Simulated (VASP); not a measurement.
# LiRu12 (a cell with a defect) in VASP: single point with PBE

Aim: the single point of LiRu12 (a cell with a defect) with PBE.

Program: VASP 6.6.1. These are calculated values, not measurements. Logs are shortened: lines on timing, memory, paths and dates and some standing lists are left out, and cuts for length are marked.

## 1. The cell of the first run

The cell holds a defect, 13 atoms: a = 5.400 Å, b = 8.100 Å, c = 4.277 Å, α = 90.00°, β = 90.00°, γ = 120.00°.

## 2. Single point, PBE

File INCAR:

```
SYSTEM = LiRu12
PREC = Accurate
ENCUT = 520
EDIFF = 1E-6
ISMEAR = -1
SIGMA = 0.1
LREAL = .FALSE.
LASPH = .TRUE.
NELM = 60
ALGO = Normal
ISIF = 2
LWAVE = .FALSE.
LCHARG = .FALSE.
GGA = PE
NBANDS = 98
```

File KPOINTS:

```
Automatic mesh
0
G
  3 2 3
  0 0 0
```

File POSCAR:

```
LiRu12
1.0
    5.4000000000      0.0000000000      0.0000000000
   -4.0500000000      7.0148060000      0.0000000000
    0.0000000000      0.0000000000      4.2768000000
Ru Li
12 1
Direct
    0.0015556069      0.0020983964     -0.0200302493
    0.1686582757      0.2226240811      0.5050920888
   -0.0018137973      0.3294645201     -0.0108389980
    0.1530069727      0.5357479314      0.4734065494
   -0.0263703307      0.6538349479      0.0283593933
    0.1553811357      0.8978299252      0.4712570149
    0.5129010369      0.0188745800      0.0271043490
    0.6676258149      0.2251973701      0.5112631758
    0.4974658193      0.3321559381     -0.0046482907
    0.6645629233      0.5527267248      0.5206330945
    0.5106278203      0.6569020947      0.0294213048
    0.6923585103      0.9009324959      0.4723617078
    0.3329109120      0.7772367943      0.7503003597
```

Potentials or basis: VASP PAW PBE potentials, release 64 (Ru_pv, Li_sv).

Command:

```
cat potpaw_PBE.64/Ru_pv/POTCAR potpaw_PBE.64/Li_sv/POTCAR > POTCAR
mpirun -np 1 vasp_std > vasp.out
```

OUTCAR:

```text
SYSTEM = LiRu12
   PREC = Accurate
   ENCUT = 520
   EDIFF = 1E-6
   ISMEAR = -1
   LREAL = .FALSE.
   LASPH = .TRUE.
   NELM = 60
   ISIF = 2
   GGA = PE

 ion  position               nearest neighbor table
   1  0.002  0.002  0.980-   2 2.55   6 2.55  12 2.55  12 2.61   6 2.62   3 2.66   9 2.68   7 2.70
                             7 2.72   2 2.73  11 2.73   5 2.76
   2  0.169  0.223  0.505-   1 2.55   4 2.58   3 2.58  12 2.59   6 2.60   9 2.60   9 2.67  10 2.68
                             8 2.68   3 2.69   8 2.72   1 2.73
   3  0.998  0.329  0.989-   4 2.53   8 2.56   7 2.57   2 2.58   4 2.64   1 2.66   9 2.69   2 2.69
                             5 2.70   9 2.71   8 2.72  11 2.72
   4  0.153  0.536  0.473-  13 2.07   3 2.53   5 2.53  11 2.53   8 2.57   2 2.58   3 2.64  10 2.70
                            10 2.72   5 2.90  11 2.91   6 2.93  12 2.94
   5  0.974  0.654  0.028-  13 2.06  11 2.51   4 2.53   6 2.55  10 2.55   9 2.59  10 2.61   3 2.70
                             1 2.76  11 2.89   4 2.90   6 2.93   7 2.93
   6  0.155  0.898  0.471-  13 2.06  12 2.51   7 2.53   5 2.55   1 2.55   2 2.60   1 2.62   8 2.72
                            10 2.73  12 2.89   7 2.91   4 2.93   5 2.93
   7  0.513  0.019  0.027-  13 2.07   8 2.53  12 2.53   6 2.53   3 2.57   9 2.58   8 2.64   1 2.70
                             1 2.72  12 2.90   6 2.91  11 2.93   5 2.93
   8  0.668  0.225  0.511-   7 2.53   3 2.56   4 2.57   9 2.58   7 2.64  10 2.66   2 2.68   9 2.69
                            12 2.70   6 2.72   2 2.72   3 2.72
   9  0.497  0.332  0.995-  10 2.55   7 2.58   8 2.58   5 2.59  11 2.60   2 2.60   2 2.67   1 2.68
                             3 2.69   8 2.69   3 2.71  10 2.73
  10  0.665  0.553  0.521-   9 2.55  11 2.55   5 2.55   5 2.61  11 2.62   8 2.66   2 2.68   4 2.70
                             4 2.72   9 2.73   6 2.73  12 2.76
  11  0.511  0.657  0.029-  13 2.06   5 2.51   4 2.53  10 2.55  12 2.55   9 2.60  10 2.62   3 2.72
                             1 2.73   5 2.89   4 2.91   7 2.93  12 2.93
  12  0.692  0.901  0.472-  13 2.06   6 2.51   7 2.53  11 2.55   1 2.55   2 2.59   1 2.61   8 2.70
                            10 2.76   6 2.89   7 2.90  11 2.93   4 2.94
  13  0.333  0.777  0.750-  11 2.06   6 2.06   5 2.06  12 2.06   4 2.07   7 2.07

  LATTYP: Found a simple monoclinic cell.
 ALAT       =     5.4000000000
 B/A-ratio  =     0.7920000000
 C/A-ratio  =     1.3228756972
 COS(beta)  =    -0.1889822305

  Lattice vectors:

 A1 = (   5.4000000000,   0.0000000000,   0.0000000000)
 A2 = (   0.0000000000,   0.0000000000,   4.2768000000)
 A3 = (  -1.3500000000,  -7.0148060000,   0.0000000000)

Analysis of symmetry for initial positions (statically):
=====================================================================
 Subroutine PRICEL returns:
 Original cell was already a primitive cell.

 Routine SETGRP: Setting up the symmetry group for a
 simple monoclinic supercell.

 Subroutine GETGRP returns: Found  1 space group operations
 (whereof  1 operations were pure point group operations)
 out of a pool of  4 trial point group operations.

The static configuration has the point symmetry C_1 .

Analysis of symmetry for dynamics (positions and initial velocities):
=====================================================================
 Subroutine PRICEL returns:
 Original cell was already a primitive cell.

 Routine SETGRP: Setting up the symmetry group for a
 simple monoclinic supercell.

 Subroutine GETGRP returns: Found  1 space group operations
 (whereof  1 operations were pure point group operations)
 out of a pool of  4 trial point group operations.

The dynamic configuration has the point symmetry C_1 .

 Subroutine INISYM returns: Found  1 space group operations
 (whereof  1 operations are pure point group operations),
 and found     1 'primitive' translations

----------------------------------------------------------------------------------------

                                     Primitive cell

  volume of cell :     162.0050

  direct lattice vectors                    reciprocal lattice vectors
     5.400000000  0.000000000  0.000000000     0.185185185  0.106916713  0.000000000
    -4.050000000  7.014806000  0.000000000     0.000000000  0.142555617  0.000000000
     0.000000000  0.000000000  4.276800000     0.000000000  0.000000000  0.233819678
[... 71 lines left out ...]
|     Results are often still useful ...                                      |
|                                                                             |
 -----------------------------------------------------------------------------

 Subroutine IBZKPT returns following result:
 ===========================================

 Found     10 irreducible k-points:

 Following reciprocal coordinates:
            Coordinates               Weight
  0.000000  0.000000  0.000000      1.000000
  0.333333  0.000000  0.000000      2.000000
  0.000000  0.500000  0.000000      1.000000
  0.333333  0.500000  0.000000      2.000000
  0.000000  0.000000  0.333333      2.000000
  0.333333  0.000000  0.333333      2.000000
 -0.333333  0.000000  0.333333      2.000000
  0.000000  0.500000  0.333333      2.000000
  0.333333  0.500000  0.333333      2.000000
 -0.333333  0.500000  0.333333      2.000000
   k-points           NKPTS =     10   k-points in BZ     NKDIM =     10   number of bands    NBANDS=     98
   number of dos      NEDOS =    301   number of ions     NIONS =     13
   total plane-waves  NPLWV =  76800
   dimension x,y,z NGX =    40 NGY =   60 NGZ =   32
   dimension x,y,z NGXF=    80 NGYF=  120 NGZF=   64
   ions per type =              12   1
   NGX,Y,Z   is equivalent  to a cutoff of  12.31, 12.31, 12.44 a.u.
   NGXF,Y,Z  is equivalent  to a cutoff of  24.63, 24.63, 24.88 a.u.
 SYSTEM =  LiRu12
   PREC   = accura    normal or accurate (medium, high low for compatibility)
   ISTART =      0    job   : 0-new  1-cont  2-samecut
   ICHARG =      2    charge: 1-file 2-atom 10-const
   ISPIN  =      1    spin polarized calculation?
   LNONCOLLINEAR =      F non collinear calculations
   LSORBIT =      F    spin-orbit coupling
   LASPH  =      T    aspherical Exc in radial PAW
   ENCUT  =  520.0 eV  38.22 Ry    6.18 a.u.  10.04 15.06  7.95*2*pi/ulx,y,z
   NELM   =     60;   NELMIN=  2; NELMDL= -5     # of ELM steps
   EDIFF  = 0.1E-05   stopping-criterion for ELM
   LREAL  =      F    real-space projection
   EDIFFG = 0.1E-04   stopping-criterion for IOM
   NSW    =      0    number of steps for IOM
   IBRION =     -1    ionic relax: 0-MD 1-quasi-New 2-CG
   NFREE  =      0    steps in history (QN), initial steepest desc. (CG)
   ISIF   =      2    stress and relaxation
   ISYM   =      2    0-nonsym 1-usesym 2-fastsym
   POTIM  = 0.5000    time-step for ionic-motion
   TEBEG  =    0.0;   TEEND  =   0.0 temperature during run
   PSTRESS=    0.0 pullay stress
   NELECT =     171.0000    total number of electrons
   NUPDOWN=      -1.0000    fix difference up-down
   EMIN   =  10.00;   EMAX   =-10.00  energy-range for DOS
   EFERMI =   0.00;   METHOD = LEGACY
   ISMEAR =    -1;   SIGMA  =   0.10  broadening in eV -4-tet -1-fermi 0-gaus
   EFERMI_NEDOS =   21; number of points for ismear=-14 and -15
   IALGO  =     38    algorithm
   IMIX   =      4    mixing-type and parameters
     AMIX     =   0.40;   BMIX     =  1.00
     AMIX_MAG =   1.60;   BMIX_MAG =  1.00
  volume/ion in A,a.u.               =      12.46        84.10
  Fermi-wavevector in a.u.,A,eV,Ry     =   1.666853  3.149896 37.802432  2.778400
  Thomas-Fermi vector in A             =   2.752977
   LORBIT       =      0    0 simple, 1 ext, 2 COOP (PROOUT), +10 PAW based schemes
   GGA     = PE    functional components
   LHFCALC =     F    Hartree Fock is set to
   AEXX    =    0.0000 exact exchange contribution
   IVDW    =     0    specifies the selected vdW correction
   LEPSILON=     F    determine dielectric tensor
   LRPA    =     F    only Hartree local field effects (RPA)
 non-spin polarized calculation
  energy-cutoff  :      520.00
  volume of cell :      162.00
 maximum number of plane-waves:      4386
   NGX = 21   NGY = 31   NGZ = 15

 number of electron     170.9999995 magnetization

 Free energy of the ion-electron system (eV)
  ---------------------------------------------------
  ext. energy  EPLUGINS =         0.00000000
  ---------------------------------------------------
  free energy    TOTEN  =      -107.33700552 eV

  energy without entropy =     -107.01217060  energy(sigma->0) =     -107.17458806

 E-fermi :  13.3808     XC(G=0): -14.2430

 val. band max:       13.3535211387   @ k =   0.3333   0.0000   0.3333
 cond. band min:      13.4083377746   @ k =   0.0000   0.5000   0.3333
 fundamental gap:      0.0548166359
 Fermi energy:        13.3807997375

 k-point     1 :       0.0000    0.0000    0.0000
  band No.  band energies     occupation
      1     -32.3000      2.00000
      2     -30.4405      2.00000
      3     -30.2419      2.00000
      4     -30.2286      2.00000
      5     -30.1898      2.00000
      6     -30.1634      2.00000
[... 989 lines left out ...]
     96      14.8307      0.00000
     97      14.9133      0.00000
 [bands above 97 left out]

------------------------ aborting loop because EDIFF is reached ----------------------------------------

  FORCE on cell =-STRESS in cart. coord.  units (eV):
  Direction    XX          YY          ZZ          XY          YZ          ZX
  --------------------------------------------------------------------------------------
  -------------------------------------------------------------------------------------
  Total       28.7520744     29.0466085     27.7400465      0.0871847     -0.4785135      0.1136956
  in kB      284.3488005    287.2616481    274.3401688      0.8622285     -4.7323452      1.1244133
  external PRESSURE =     281.9835391 kB  Pullay stress =       0.0000000 kB

 VOLUME and BASIS-vectors are now :
 -----------------------------------------------------------------------------
  energy-cutoff  :      520.00
  volume of cell :      162.00
      direct lattice vectors                 reciprocal lattice vectors
     5.400000000  0.000000000  0.000000000     0.185185185  0.106916713  0.000000000
    -4.050000000  7.014806000  0.000000000     0.000000000  0.142555617  0.000000000
     0.000000000  0.000000000  4.276800000     0.000000000  0.000000000  0.233819678

 POSITION                                       TOTAL-FORCE (eV/Angst)
 -----------------------------------------------------------------------------------
     -0.00010      0.01472      4.19113         0.001185     -0.003386      0.004805
      0.00913      1.56166      2.16018        -0.004752      0.003954     -0.005496
      4.05587      2.31113      4.23044         0.003851      0.004462      0.007864
     -1.34354      3.75817      2.02467         0.003126     -0.028297     -0.013799
      2.60957      4.58653      0.12129        -0.017247     -0.011655      0.012226
     -2.79715      6.29810      2.01547        -0.017281      0.012632     -0.015039
      2.69322      0.13240      0.11592        -0.003948      0.028898      0.010243
      2.69313      1.57972      2.18657         0.004374     -0.000538     -0.004080
      1.34108      2.33001      4.25692        -0.001495     -0.006966      0.008649
      1.35010      3.87727      2.22664        -0.004316     -0.003169     -0.001191
      0.09694      4.60804      0.12583         0.017745     -0.011780      0.014947
      0.08996      6.31987      2.02020         0.018497      0.012768     -0.015641
     -1.35009      5.45217      3.20888         0.000262      0.003078     -0.003488
 -----------------------------------------------------------------------------------
    total drift:                                0.000511      0.000284     -0.000371

  FREE ENERGIE OF THE ION-ELECTRON SYSTEM (eV)
  ---------------------------------------------------
  free  energy   TOTEN  =      -107.3370055199 eV

  energy  without entropy=     -107.0121706023  energy(sigma->0) =     -107.17458806
```

It took 3.6 min on 1 thread of Intel Xeon 8481C, shared host; peak memory 0.32 GiB.

Results:

```
Free energy            : -107.3370 eV
Largest force          : 0.032 eV/Å
Band gap on the k mesh : zero (an odd number of electrons rules out a gap without spin polarisation)
```

Forces on the atoms (eV/Å):
```
Ru   0.001 -0.003  0.005
Ru  -0.005  0.004 -0.005
Ru   0.004  0.004  0.008
Ru   0.003 -0.028 -0.014
Ru  -0.017 -0.012  0.012
Ru  -0.017  0.013 -0.015
Ru  -0.004  0.029  0.010
Ru   0.004 -0.001 -0.004
Ru  -0.001 -0.007  0.009
Ru  -0.004 -0.003 -0.001
Ru   0.018 -0.012  0.015
Ru   0.018  0.013 -0.016
Li   0.000  0.003 -0.003
```

Caveat: the k points lie up to 0.49 Å⁻¹ apart, too coarse for converged energies and pressures of a metal; the cutoff is under 1.25 times the usual one of these potentials, so pressure, stress and relaxed cells hold a basis-set (Pulay) error.

The gap in the log of VASP goes by the Fermi energy; the results here count the filled bands.